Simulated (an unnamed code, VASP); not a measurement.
Two plane-wave programs on Al

```
CELL_PARAMETERS angstrom
0.00000 2.02500 2.02500
2.02500 0.00000 2.02500
2.02500 2.02500 0.00000
ATOMIC_POSITIONS crystal
Al 0.00000 0.00000 0.00000
```

Alike in both runs: task relaxation of cell and atoms; functional LDA; k mesh 20 × 20 × 20; occupations gaussian, width 0.1 eV; no spin polarisation.

```csv
,VASP,unnamed code
version,VASP 6.6.1,unnamed code
potentials or method,"VASP PAW LDA potentials, release 64 (Al)","scalar-relativistic, plane waves, PAW"
plane-wave cutoff (eV),600,420
valence electrons in the cell,3,3
```

|  | VASP | unnamed code | unnamed code less VASP |
| --- | --- | --- | --- |
| gap on the k mesh at the Fermi level, each at its own relaxed structure (eV) | none | none | - |
| relaxed volume (Å³/atom) | 15.81 | 15.79 | -0.014 |
| relaxed cell length with the largest relative difference (Å) | 2.817 | 2.816 | -0.0009 |

LDA's correlation is that of Perdew and Zunger in VASP and of Perdew and Wang (1992) in the unnamed code. A gap of «none» marks a metal or a gap that the smearing closes.

Cost of the runs:

- unnamed code: 2.2 s of wall time on 8 threads of an Intel Xeon Platinum 8259CL (Skylake/Cascade Lake), started by `dft run input.yaml --threads 8 --pin off --max-ram 16384MiB --backend cpu --events-out ev --progress --plain --runs-dir out`.

Each run was timed once on a host shared with other jobs, which can slow it. The unnamed code's time covers its whole relaxation, of 5 steps. The unnamed code was a development build.
